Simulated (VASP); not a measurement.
# Si5NiO12 (P1) in VASP: single point with PBEsol+U

Aim: the single point of Si5NiO12 with PBEsol+U.

All numbers are computed with VASP 6.6.1; they aren't measurements. Logs are shortened: lines on timing, memory, paths and dates and some standing lists are left out, and cuts for length are marked.

### 1 The cell of the first run

The typed cell holds 18 atoms: a = 9.833 Å, b = 4.916 Å, c = 5.408 Å, α = 90.00°, β = 90.00°, γ = 120.00°.

### 2 Single point, PBEsol+U, collinear spin, ferromagnetic start

The input, INCAR:

```
PREC = Accurate ; ENCUT = 520
EDIFF = 1E-6 ; ISMEAR = 0
SIGMA = 0.05 ; LREAL = Auto
LASPH = T ; NELM = 150
ALGO = Normal ; ISIF = 2
LWAVE = F ; LCHARG = T
ISPIN = 2 ; MAGMOM = 4 0 0 0 0 0 0 0 0 0 0 0 0 0 0 0 0 0
LORBIT = 11 ; LMAXMIX = 4
LDAU = T ; LDAUTYPE = 2
LDAUL = 2 -1 -1 ; LDAUU = 7 0 0
LDAUJ = 0 0 0 ; LDAUPRINT = 1
GGA = PS ; LVHAR = T
NBANDS = 70 ; KPAR = 4
```

The input, KPOINTS:

```
regular mesh
0
Gamma
  4 4 3
```

The input, POSCAR:

```
Si5NiO12
1.0
    9.8327200000      0.0000000000      0.0000000000
   -2.4581800000      4.2576927000      0.0000000000
    0.0000000000      0.0000000000      5.4084000000
Ni Si O
1 5 12
Direct
    0.2276730509      0.0167602132      0.6729315115
    0.7327447177      0.9822286950      0.6596868457
    0.9955031988      0.4569620289      0.3361602475
    0.5019566314      0.4560873913      0.3242791530
    0.2723466675      0.5663218984      0.0193944739
    0.7693824824      0.5215083281      0.9891612292
    0.2005962525      0.3375042496      0.7777810626
    0.7047173918      0.2536846634      0.7758837011
    0.3643616813      0.1172396500      0.4218935507
    0.8583674432      0.1173683190      0.4332581123
    0.4353541174      0.5941417731      0.1126439093
    0.9334413600      0.5751193706      0.1041009841
    0.1428784063      0.4226063247      0.2408122776
    0.6414641766      0.4105526909      0.2103090048
    0.0409574612      0.7049881868      0.5639303615
    0.5676724717      0.7039345913      0.5531612583
    0.3062425160      0.9129617074      0.9362867776
    0.7998856691      0.8507141800      0.8740508076
```

Potentials or basis: VASP PAW PBE potentials, release 64 (Ni, Si, O).

The run is started by

```console
cat potpaw_PBE.64/Ni/POTCAR potpaw_PBE.64/Si/POTCAR potpaw_PBE.64/O/POTCAR > POTCAR
mpirun -np 4 vasp_std > vasp.out
```

OUTCAR:

```text
PREC = Accurate
   ENCUT = 520
   EDIFF = 1E-6
   ISMEAR = 0
   LREAL = Auto
   LASPH = T
   NELM = 150
   ISIF = 2
   ISPIN = 2
   LORBIT = 11
   GGA = PS

 ion  position               nearest neighbor table
   1  0.228  0.017  0.673-   9 1.80  15 1.80  17 1.81   7 1.82   5 3.10   4 3.11
   2  0.733  0.982  0.660-  16 1.62   8 1.62  18 1.62  10 1.63   3 3.03   6 3.04   4 3.04   6 3.06

   3  0.996  0.457  0.336-  10 1.62  13 1.62  12 1.62  15 1.63   2 3.03   5 3.03   6 3.04
   4  0.502  0.456  0.324-  14 1.62   9 1.62  11 1.63  16 1.63   2 3.04   5 3.06   6 3.08   1 3.11

   5  0.272  0.566  0.019-  11 1.62  17 1.63  13 1.63   7 1.64   3 3.03   4 3.06   1 3.10
   6  0.769  0.522  0.989-  18 1.62  14 1.62   8 1.62  12 1.62   2 3.04   3 3.04   2 3.06   4 3.08

   7  0.201  0.338  0.778-   5 1.64   1 1.82
   8  0.705  0.254  0.776-   2 1.62   6 1.62
   9  0.364  0.117  0.422-   4 1.62   1 1.80
  10  0.858  0.117  0.433-   3 1.62   2 1.63
  11  0.435  0.594  0.113-   5 1.62   4 1.63
  12  0.933  0.575  0.104-   6 1.62   3 1.62
  13  0.143  0.423  0.241-   3 1.62   5 1.63
  14  0.641  0.411  0.210-   4 1.62   6 1.62
  15  0.041  0.705  0.564-   3 1.63   1 1.80
  16  0.568  0.704  0.553-   2 1.62   4 1.63
  17  0.306  0.913  0.936-   5 1.63   1 1.81
  18  0.800  0.851  0.874-   6 1.62   2 1.62

  Warning from LATTYP: Monoclinic adjustment (A1->A3, A2->A1, A3->A2)!
  LATTYP: Found a simple orthorhombic cell.
 ALAT       =     4.9163600397
 B/A-ratio  =     1.1000821657
 C/A-ratio  =     1.7320507982

  Lattice vectors:

 A1 = (  -2.4581800000,   4.2576927000,   0.0000000000)
 A2 = (   0.0000000000,   0.0000000000,   5.4084000000)
 A3 = (   7.3745400000,   4.2576927000,   0.0000000000)

Analysis of symmetry for initial positions (statically):
=====================================================================
 Subroutine PRICEL returns:
 Original cell was already a primitive cell.

 Routine SETGRP: Setting up the symmetry group for a
 simple orthorhombic supercell.

 Subroutine GETGRP returns: Found  1 space group operations
 (whereof  1 operations were pure point group operations)
 out of a pool of  8 trial point group operations.

The static configuration has the point symmetry C_1 .

Analysis of symmetry for dynamics (positions and initial velocities):
=====================================================================
 Subroutine PRICEL returns:
 Original cell was already a primitive cell.

 Routine SETGRP: Setting up the symmetry group for a
 simple orthorhombic supercell.

 Subroutine GETGRP returns: Found  1 space group operations
 (whereof  1 operations were pure point group operations)
 out of a pool of  8 trial point group operations.

The dynamic configuration has the point symmetry C_1 .

Analysis of structural, dynamic, and magnetic symmetry:
=====================================================================
 Subroutine PRICEL returns:
 Original cell was already a primitive cell.

 Routine SETGRP: Setting up the symmetry group for a
 simple orthorhombic supercell.

 Subroutine GETGRP returns: Found  1 space group operations
 (whereof  1 operations were pure point group operations)
 out of a pool of  8 trial point group operations.

The overall configuration has the point symmetry C_1 .

 Subroutine INISYM returns: Found  1 space group operations
 (whereof  1 operations are pure point group operations),
 and found     1 'primitive' translations

----------------------------------------------------------------------------------------

                                     Primitive cell

[... 143 lines left out ...]
  volume/ion in A,a.u.               =      12.58        84.89
  Fermi-wavevector in a.u.,A,eV,Ry     =   1.254978  2.371564 21.428750  1.574969
  Thomas-Fermi vector in A             =   2.388756
   LORBIT       =     11    0 simple, 1 ext, 2 COOP (PROOUT), +10 PAW based schemes
 LDA+U is selected, type is set to LDAUTYPE =  2
   angular momentum for each species LDAUL =     2   -1   -1
   U (eV)           for each species LDAUU =   7.0  0.0  0.0
   J (eV)           for each species LDAUJ =   0.0  0.0  0.0
   GGA     = PS    functional components
   LHFCALC =     F    Hartree Fock is set to
   AEXX    =    0.0000 exact exchange contribution
   IVDW    =     0    specifies the selected vdW correction
   LEPSILON=     F    determine dielectric tensor
   LRPA    =     F    only Hartree local field effects (RPA)
 spin polarized calculation
 Gauss-broadening in eV      SIGMA  =   0.05
  energy-cutoff  :      520.00
  volume of cell :      226.42
 maximum number of plane-waves:      6144
 NGX is ok and might be reduce to    80

atom =   1  type =  1  l = 2

 onsite density matrix

spin component  1

  1.0544  0.0001 -0.0013  0.0048  0.0014
  0.0001  1.0287 -0.0244  0.0015 -0.0143
 -0.0013 -0.0244  1.0273  0.0012  0.0124
  0.0048  0.0015  0.0012  1.0693 -0.0020
  0.0014 -0.0143  0.0124 -0.0020  1.0116

spin component  2

  0.2952  0.0029  0.0272 -0.0411 -0.0490
  0.0029  0.6783  0.2561 -0.0056  0.1141
  0.0272  0.2561  0.7864 -0.0220 -0.0952
 -0.0411 -0.0056 -0.0220  0.3860 -0.0027
 -0.0490  0.1141 -0.0952 -0.0027  0.8987

 occupancies and eigenvectors

  o =  0.2756  v =  0.0000  0.0000  0.0000  0.0000  0.0000  0.9349 -0.0149 -0.0132  0.3461  0.0758      0.0000  0.0000  0.0000  0.0000  0.0000  0.0000  0.0000  0.0000  0.0000  0.0000
  o =  0.3969  v =  0.0000  0.0000  0.0000  0.0000  0.0000 -0.3335 -0.2141  0.2298  0.8865  0.0644      0.0000  0.0000  0.0000  0.0000  0.0000  0.0000  0.0000  0.0000  0.0000  0.0000
  o =  0.4273  v =  0.0000  0.0000  0.0000  0.0000  0.0000 -0.0859  0.7095 -0.5580  0.3049 -0.2915      0.0000  0.0000  0.0000  0.0000  0.0000  0.0000  0.0000  0.0000  0.0000  0.0000
  o =  0.9489  v =  0.0000  0.0000  0.0000  0.0000  0.0000  0.0752 -0.2825  0.1230 -0.0030 -0.9484      0.0000  0.0000  0.0000  0.0000  0.0000  0.0000  0.0000  0.0000  0.0000  0.0000
  o =  0.9959  v =  0.0000  0.0000  0.0000  0.0000  0.0000  0.0405  0.6089  0.7877 -0.0364 -0.0759      0.0000  0.0000  0.0000  0.0000  0.0000  0.0000  0.0000  0.0000  0.0000  0.0000
  o =  1.0029  v = -0.0048  0.7103  0.4222 -0.0064  0.5631  0.0000  0.0000  0.0000  0.0000  0.0000      0.0000  0.0000  0.0000  0.0000  0.0000  0.0000  0.0000  0.0000  0.0000  0.0000
  o =  1.0048  v =  0.0413  0.2079  0.6370 -0.0423 -0.7400  0.0000  0.0000  0.0000  0.0000  0.0000      0.0000  0.0000  0.0000  0.0000  0.0000  0.0000  0.0000  0.0000  0.0000  0.0000
  o =  1.0531  v = -0.9598  0.0235  0.0174  0.2750 -0.0477  0.0000  0.0000  0.0000  0.0000  0.0000      0.0000  0.0000  0.0000  0.0000  0.0000  0.0000  0.0000  0.0000  0.0000  0.0000
  o =  1.0597  v =  0.0054 -0.6678  0.6435  0.0978  0.3610  0.0000  0.0000  0.0000  0.0000  0.0000      0.0000  0.0000  0.0000  0.0000  0.0000  0.0000  0.0000  0.0000  0.0000  0.0000
  o =  1.0709  v =  0.2774  0.0756 -0.0398  0.9555 -0.0522  0.0000  0.0000  0.0000  0.0000  0.0000      0.0000  0.0000  0.0000  0.0000  0.0000  0.0000  0.0000  0.0000  0.0000  0.0000

 number of electron     101.9999986 magnetization       3.9999771

 Free energy of the ion-electron system (eV)
  ---------------------------------------------------
  ext. energy  EPLUGINS =         0.00000000
  ---------------------------------------------------
  free energy    TOTEN  =      -136.22761124 eV

  energy without entropy =     -136.22017952  energy(sigma->0) =     -136.22389538

 E-fermi :   1.1362     XC(G=0):  -9.5848

 val. band max:        1.1319085593   @ k =   0.5000   0.5000   0.3333
 cond. band min:       1.1404296589   @ k =   0.2500   0.5000   0.3333
 fundamental gap:      0.0085210995
 Fermi energy:         1.1361637328

 spin component 1

 k-point     1 :       0.0000    0.0000    0.0000
  band No.  band energies     occupation
      1     -18.3818      1.00000
      2     -17.6745      1.00000
      3     -17.4732      1.00000
      4     -16.9558      1.00000
      5     -16.8059      1.00000
      6     -16.3821      1.00000
[... 3161 lines left out ...]
     62      11.1359      0.00000
     63      11.2477      0.00000

 [... further k-points ...]

 [bands above 63 left out]

------------------------ aborting loop because EDIFF is reached ----------------------------------------

  FORCE on cell =-STRESS in cart. coord.  units (eV):
  Direction    XX          YY          ZZ          XY          YZ          ZX
  --------------------------------------------------------------------------------------
  -------------------------------------------------------------------------------------
  Total        0.3783914      0.9593230      1.1597735      0.0923274     -0.8704985      0.1627445
  in kB        2.6775340      6.7882632      8.2066702      0.6533173     -6.1597320      1.1515958
  external PRESSURE =       5.8908225 kB  Pullay stress =       0.0000000 kB

 VOLUME and BASIS-vectors are now :
 -----------------------------------------------------------------------------
  energy-cutoff  :      520.00
  volume of cell :      226.42
      direct lattice vectors                 reciprocal lattice vectors
     9.832720000  0.000000000  0.000000000     0.101701259  0.058717248  0.000000000
    -2.458180000  4.257692700  0.000000000     0.000000000  0.234868994  0.000000000
     0.000000000  0.000000000  5.408400000     0.000000000  0.000000000  0.184897567

 POSITION                                       TOTAL-FORCE (eV/Angst)
 -----------------------------------------------------------------------------------
      2.19745      0.07136      3.63948         0.097387     -0.053529     -0.065664
      4.79038      4.18203      3.56785         0.024353      0.027049     -0.012766
      8.66521      1.94560      1.81809        -0.034404      0.033069      0.197723
      3.81445      1.94188      1.75383        -0.030849     -0.044502     -0.013972
      1.28579      2.41122      0.10489         0.002260     -0.047141     -0.058627
      6.28316      2.22042      5.34978         0.010281      0.018782     -0.006244
[... 10 lines left out ...]
      0.76697      3.88711      5.06381        -0.451011      0.314272     -0.638611
      5.77384      3.62208      4.72722        -0.001276      0.021074      0.014295
 -----------------------------------------------------------------------------------
    total drift:                               -0.012618      0.001972      0.002113

  FREE ENERGIE OF THE ION-ELECTRON SYSTEM (eV)
  ---------------------------------------------------
  free  energy   TOTEN  =      -136.2276112433 eV

  energy  without entropy=     -136.2201795215  energy(sigma->0) =     -136.22389538

 total charge

# of ion       s       p       d       tot
------------------------------------------
    1        0.487   0.697   8.195   9.379
    2        0.650   1.003   0.000   1.653
    3        0.656   1.004   0.000   1.659
    4        0.655   1.005   0.000   1.660
    5        0.661   1.006   0.000   1.667
    6        0.649   1.002   0.000   1.652
[... 10 lines left out ...]
   17        1.565   3.481   0.000   5.046
   18        1.547   3.678   0.000   5.225
--------------------------------------------------
tot         22.397  49.008   8.195  79.600

 magnetization (x)

# of ion       s       p       d       tot
------------------------------------------
    1       -0.002   0.053   2.140   2.191
    2       -0.000  -0.000   0.000  -0.000
    3       -0.000   0.001   0.000   0.001
    4        0.001   0.003   0.000   0.003
    5       -0.000   0.000   0.000   0.000
    6       -0.000   0.000   0.000   0.000
[... 10 lines left out ...]
   17        0.009   0.348   0.000   0.358
   18        0.000   0.005   0.000   0.005
--------------------------------------------------
tot          0.037   1.545   2.140   3.722
```

Wall time 24 min (4 MPI ranks of Oxide Virtual Turin-like, shared host); peak memory 0.78 GiB.

What came out:

```yaml
Free_energy: -136.2276 eV
Pressure: 0.6 GPa
Largest_force: 0.886 eV/Å
Band_gap_on_the_k_mesh: zero (filled and empty bands touch)
Net_moment: 4.00 μB per cell
Site_moments: Ni +2.19; Si -0.00, +0.00 (each value once); O +0.36, +0.01, +0.30, +0.03, +0.06, +0.32 (each value once) μB
Valence_electrons_inside_the_program's_atomic_spheres: Ni 9.38; Si 1.65, 1.66, 1.67 (each value once); O 5.04, 5.22, 5.06, 5.21, 5.20, 5.05 (each value once)
```

Forces on the atoms (eV/Å):
```
Ni   0.097 -0.054 -0.066
Si   0.024  0.027 -0.013
Si  -0.034  0.033  0.198
Si  -0.031 -0.045 -0.014
Si   0.002 -0.047 -0.059
Si   0.010  0.019 -0.006
O    0.371 -0.488 -0.092
O   -0.013  0.007 -0.005
O   -0.529 -0.299  0.645
O   -0.019 -0.048 -0.020
O    0.026  0.031 -0.004
O    0.032  0.010 -0.044
O    0.063 -0.013 -0.026
O    0.021  0.001  0.014
O    0.454  0.556  0.104
O   -0.022 -0.026  0.013
O   -0.451  0.314 -0.639
O   -0.001  0.021  0.014
```

Levels at points of the mesh, in eV from the Fermi level:
Spin up:
```csv
k point,band 51,band 52,band 53,band 54,band 55,band 56
"(0.00, 0.00, 0.00)",-0.46,-0.33,-0.25,5.54,7.92,8.52
"(0.50, 0.00, 0.00)",-0.42,-0.39,-0.24,6.42,6.49,8.82
"(0.00, 0.50, 0.00)",-0.42,-0.32,-0.29,7.81,7.93,8.53
"(0.50, 0.50, 0.00)",-0.39,-0.30,-0.22,7.60,7.74,8.94
```
Spin down:
| k point | band 47 | band 48 | band 49 | band 50 | band 51 | band 52 |
| --- | --- | --- | --- | --- | --- | --- |
| (0.00, 0.00, 0.00) | -0.43 | -0.36 | -0.03 | 0.19 | 2.03 | 2.23 |
| (0.50, 0.00, 0.00) | -0.45 | -0.37 | -0.01 | 0.20 | 2.02 | 2.23 |
| (0.00, 0.50, 0.00) | -0.42 | -0.15 | -0.05 | 0.07 | 2.12 | 2.27 |
| (0.50, 0.50, 0.00) | -0.42 | -0.19 | -0.04 | 0.09 | 2.12 | 2.27 |

Eigenvalues of the final occupation matrices:
```
    site  spin  trace               eigenvalues
site 1 d     1   5.19  1.00 1.00 1.05 1.06 1.07
site 1 d     2   3.04  0.28 0.40 0.43 0.95 1.00
```

Caveat: the k points lie up to 0.39 Å⁻¹ apart; the PAW data sets were made with another functional, which shifts forces and pressure a little; a cell with one magnetic atom can't hold antiferromagnetic order, which such compounds often take. The state reached can hang on the start; a lower one may exist.
